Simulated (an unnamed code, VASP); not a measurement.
# S in VASP and in the unnamed code

Contents of INCAR:

```
ALGO     = Normal         # electronic algorithm
EDIFF    = 1E-6           # SCF threshold, eV
ENCUT    = 520            # plane-wave cutoff, eV
GGA      = PE             # functional
ISIF     = 2              # what is computed and relaxed
ISMEAR   = -1             # smearing method
LASPH    = T              # aspherical terms in the spheres
LCHARG   = T              # write CHGCAR
LELF     = T              # ELF
LREAL    = F              # projectors in reciprocal space
LVHAR    = T            
LWAVE    = F              # write WAVECAR
NBANDS   = 9              # bands
NELM     = 100            # most SCF steps
PREC     = Accurate       # precision mode
SIGMA    = 0.08           # smearing width, eV
```

KPOINTS

```
k-points
0
Gamma
  16 16 14
```

POSCAR

```
S
1.0
    3.9049419551      0.0000000000      0.0000000000
   -1.9524709776      3.3817789335      0.0000000000
    0.0000000000      0.0000000000      2.1251457818
S
1
Direct
    0.0000000000      0.0000000000      0.0000000000
```

Input for the unnamed code:

```yaml
crystal:
  lattice:
    - [3.9049419551, 0.0, 0.0]
    - [-1.9524709776, 3.3817789335, 0.0]
    - [0.0, 0.0, 2.1251457818]
  atoms:
    - { symbol: S, position: [0.0, 0.0, 0.0] }
kpoints:
  mp_grid: { grid: [16, 16, 14] }
scf:
  occupations: { method: fermi_dirac, width: 0.08 }
hamiltonian:
  xc: pbe
  pseudopotentials: { kind: all_electron, lapw: { basis_error: 0.001 } }
output:
  forces: true
  stress: true
  eigenvalues: true
  populations: true
```

Change from the starting cell: volume scaled by 0.88, LAPW.

Alike in both runs: task single point; functional PBE; k mesh 16 × 16 × 14; occupations fermi-dirac, width 0.08 eV; no spin polarisation.

```csv
,VASP,unnamed code
version,VASP 6.6.1,unnamed code
potentials or method,"VASP PAW PBE potentials, release 64 (S), cutoff 520 eV","all-electron LAPW, scalar-relativistic"
```

The unnamed code gave:

- pressure (GPa): 0.4
- traceless stress, the component that is largest in VASP (GPa): 0.04

**Question.** Which values does VASP return?

**Answer.** Pressure (GPa): 0.3; traceless stress, the component that is largest in VASP (GPa): -0.20.

The unnamed code ran all-electron here, and VASP with PAW potentials.

Time and hardware:

- unnamed code: 13 s of wall time on 1 thread of an Arm Neoverse V2, started by `dft run input.yaml --threads 1 --pin off --max-ram 2048MiB --backend cpu --events-out ev --progress --plain --runs-dir out`.

Each time is that of a single run on a shared host, so it is rough. A run may also have computed things that aren't shown. The unnamed code was a development build.
